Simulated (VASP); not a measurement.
Input of a VASP 6.6.1 run:

The input INCAR:

```
SYSTEM = CaGa15N15
PREC     = Accurate       ! precision mode
ENCUT    = 520            ! plane-wave cutoff, eV
EDIFF    = 1E-6           ! SCF threshold, eV
ISMEAR   = -1             ! smearing method
SIGMA    = 0.01           ! smearing width, eV
LREAL    = Auto         
LASPH    = .TRUE.         ! aspherical terms in the spheres
NELM     = 120            ! most SCF steps
ALGO     = Normal         ! electronic algorithm
ISIF     = 2              ! what is computed and relaxed
LWAVE    = .FALSE.        ! write WAVECAR
LCHARG   = .FALSE.        ! write CHGCAR
GGA      = PE             ! functional
NELECT   = 278.0        
NBANDS   = 161            ! bands
GGA_COMPAT= .FALSE.
```

The input KPOINTS:

```
Automatic mesh
0
Gamma
  2 2 2
  0.5 0.5 0.5
```

The input POSCAR:

```
CaGa15N15
1.0
    6.4372426918      0.0000000000      0.0000000000
   -3.2186213459      5.5748157015      0.0000000000
    0.0000000000      0.0000000000     10.4870679887
Ga N Ca
15 15 1
Direct
    0.3359601624      0.1641822857      0.1976937708
    0.1155360143      0.3505154045      0.5149297676
    0.3438120815      0.1677296621      0.7555206222
    0.1656163605      0.3383696431      0.9949974006
    0.3416836317      0.6665646549      0.2485574175
    0.1347341586      0.7772389842      0.5149070762
    0.3464825188      0.6679056342      0.7524060806
    0.1661691289      0.8259433101      0.9939270145
    0.8392451391      0.1620537836      0.2473310266
    0.8297845173      0.1634011789      0.7534209170
    0.6774348355      0.3400188749      0.9958517295
    0.8432342677      0.6772368112      0.2467795314
    0.6768685747      0.8421030848      0.5052130850
    0.8321449261      0.6602440258      0.7528248259
    0.6696077377      0.8348978453      1.0004381041
    0.1703235599      0.3363297774      0.1878639180
    0.3360841070      0.1675436127      0.9456691007
    0.1704666942      0.3298649366      0.6911025216
    0.3410980246      0.6638466904      0.4401725650
    0.1711894263      0.8264904844      0.1869171788
    0.3390488558      0.6681044256      0.9377774345
    0.1734370882      0.8335057601      0.6932055050
    0.8312637209      0.1578805270      0.4328448825
    0.6764234210      0.3385614601      0.1935410478
    0.8350874041      0.1662764486      0.9406996392
    0.6705428824      0.3320815753      0.6929409070
    0.8548574034      0.6991735937      0.4328452536
    0.6697138519      0.8331587658      0.1877251053
    0.8359617588      0.6698632685      0.9402007503
    0.6742780004      0.8336443366      0.6901198581
    0.5886447732      0.3109891068      0.4796792738
```

Potentials or basis: VASP PAW PBE potentials, release 64 (Ga_d, N, Ca_sv).

Run with:

```sh
$ cat potpaw_PBE.64/Ga_d/POTCAR potpaw_PBE.64/N/POTCAR potpaw_PBE.64/Ca_sv/POTCAR > POTCAR
$ mpirun -np 1 vasp_std > vasp.out
```

(1) Predict the largest force.

Answers

(1) 0.228 eV/Å.

Caveat: the k points lie up to 0.56 Å⁻¹ apart; the cell carries a net charge on a neutralising background, which shifts energy and pressure.

Timing: the PBE single point behind this (31 atoms in its input) took 46 min of wall time on one MPI rank of Intel Xeon 8259CL. The host was shared with other jobs, which can slow a run.
